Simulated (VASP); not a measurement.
Here is a VASP 6.6.1 calculation.

File INCAR:

```
SYSTEM = CrOs
  ALGO = All
  EDIFF = 1E-6
  ENCUT = 450
  GGA = PE
  GGA_COMPAT = .False.
  ISEARCH = 1
  ISIF = 2
  ISMEAR = -1
  ISYM = -1
  LASPH = .True.
  LCHARG = .True.
  LMAXMIX = 4
  LORBIT = 11
  LORBMOM = .True.
  LREAL = .False.
  LSORBIT = .True.
  LVHAR = .True.
  LWAVE = .False.
  MAGMOM = 0 3 5.196 0 2 3.464
  NBANDS = 32
  NELM = 300
  PREC = Accurate
  SIGMA = 0.05
```

File KPOINTS:

```
k-points
0
Gamma
  1 1 1
  0 0 0
```

POSCAR

```
CrOs
1.0
    8.0000000000      0.0000000000      0.0000000000
    0.0000000000      8.0000000000      0.0000000000
    0.0000000000      0.0000000000      8.0000000000
Cr Os
1 1
Direct
    0.5000000000      0.3687500000      0.5000000000
    0.5000000000      0.6312500000      0.5000000000
```

Potentials or basis: VASP PAW PBE potentials, release 64 (Cr_pv, Os).

Command:

```console
$ cat potpaw_PBE.64/Cr_pv/POTCAR potpaw_PBE.64/Os/POTCAR > POTCAR
$ mpirun -np 4 vasp_ncl > vasp.out
```

Task: What does it give for the largest force?

Result: 0.968 eV/Å.

Task: Predict the net moment.

Result: 2.07 μB per cell.

Moments on the atoms (μB; x, y, z):
```
Cr  -0.01 -3.15  0.04
Os   0.00  1.57 -0.01
```

Cost: the PBE single point with spin-orbit coupling behind this (2 atoms in its input) needed 10 min of wall time on 4 MPI ranks of AMD EPYC 7R43 (Zen 3). The host was shared, so the time is rough.
